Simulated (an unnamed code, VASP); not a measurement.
Pb3O2: VASP beside the unnamed code

```xyz
5
Lattice="3.5294 0.0000 0.0000 -1.7647 3.0566 0.0000 0.0000 0.0000 9.7132" Properties=species:S:1:pos:R:3 pbc="T T T"
Pb    0.0000    0.0000    0.0000
Pb    0.0000    2.0377    6.4684
Pb    1.7647    1.0189    3.2448
O     0.0000    2.0377    1.6989
O     1.7647    1.0189    8.0143
```

Alike in both runs: functional PBE; k mesh 12 × 12 × 4; occupations gaussian, width 0.1 eV; no spin polarisation.

The unnamed code relaxed the structure, and its values are those at the end. VASP's run is a single point on that final structure, the one shown.

```csv
,VASP,unnamed code
version,VASP 6.6.1,unnamed code
potentials or method,"VASP PAW PBE potentials, release 64 (Pb_d, O)","scalar-relativistic, plane waves, PAW"
plane-wave cutoff (eV),520,420
valence electrons in the cell,54,54
```

The unnamed code gave:

| Property | Result |
| --- | --- |
| gap on the k mesh at the Fermi level (eV) | none |
| pressure (GPa) | 0.0 |
| rms of the force components (eV/Å) | 0.001 |

Q: Estimate VASP's values.

A: gap on the k mesh at the Fermi level (eV): none; pressure (GPa): 0.0; rms of the force components (eV/Å): 0.003.

A gap of «none» marks a metal or a gap that the smearing closes.

Neither program's run includes spin-orbit coupling.

Run times:

|  | VASP | unnamed code |
| --- | --- | --- |
| wall time | not given | 92 s |
| run on | 1 core | 1 thread |
| processor | AMD EPYC 9R45 (Zen 5) | Intel Xeon Platinum 8488C (Sapphire Rapids) |
| launch command | `mpirun -np 1 vasp_std > vasp.out` | `dft run input.yaml --threads 1 --pin off --max-ram 2560MiB --backend cpu --events-out ev --progress --plain --runs-dir out` |

Each run was timed once on a host shared with other jobs, which can slow it. The unnamed code's time covers its whole relaxation, of 8 steps. The unnamed code was a development build.
